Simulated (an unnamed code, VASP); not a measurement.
**Two plane-wave programs on Al5Si3**

```
Si Al
1.0
    -4.78137    0.00000    0.00000
     2.34775    6.77761    0.00000
     0.00000    0.00000  -19.72986
Si Al
6 10
Cartesian
  -2.0941 6.5124 -16.7522
  -1.9291 0.1683 -16.9153
  -0.9496 1.1085 -13.7633
  -2.9997 3.7438 -15.7601
  -0.6846 5.5849 -13.5569
  -0.7369 3.5714 -18.0181
  1.4003 4.7001 -18.0373
  -0.9035 1.0075 -19.2922
  -1.3376 2.0594 -15.8111
  1.7341 5.5567 -15.2822
  -3.3200 1.1530 -14.7175
  -3.4817 2.0274 -18.2876
  -0.5485 6.1675 -19.1481
  -1.3174 4.5059 -15.8379
  0.4139 3.2374 -13.6715
  -1.8553 3.1234 -13.5241
```

Alike in both runs: task single point; functional PBEsol; k mesh 5 × 3 × 1; occupations fermi-dirac, width 0.1 eV; no spin polarisation.

|  | VASP | unnamed code |
| --- | --- | --- |
| version | VASP 6.6.1 | unnamed code |
| potentials or method | VASP PAW PBE potentials, release 64 (Si, Al) | PAW, plane waves, scalar-relativistic |
| plane-wave cutoff (eV) | 400 | 420 |
| valence electrons in the cell | 54 | 54 |

VASP gave:

```
rms of the force components (eV/Å) : 4.596
```

Q: What did the unnamed code give for the same quantities?

A: rms of the force components (eV/Å): 4.577.

VASP's potentials were made for PBE, not for PBEsol. The unnamed code's warnings: xc potential rough in thin density.

Cost of the runs:

|  | VASP | unnamed code |
| --- | --- | --- |
| wall time | not given | 19 s |
| run on | 1 core | 2 threads |
| processor | Intel Xeon 8259CL | Arm Neoverse V1 |
| launch command | `mpirun -np 1 vasp_std > vasp.out` | `dft run input.yaml --threads 2 --pin off --max-ram 5120MiB --backend cpu --events-out ev --progress --plain --runs-dir out` |

Each run was timed once on a host shared with other jobs, which can slow it. A time includes anything else that the run computed. The unnamed code was a development build. These times show the scale of the cost.
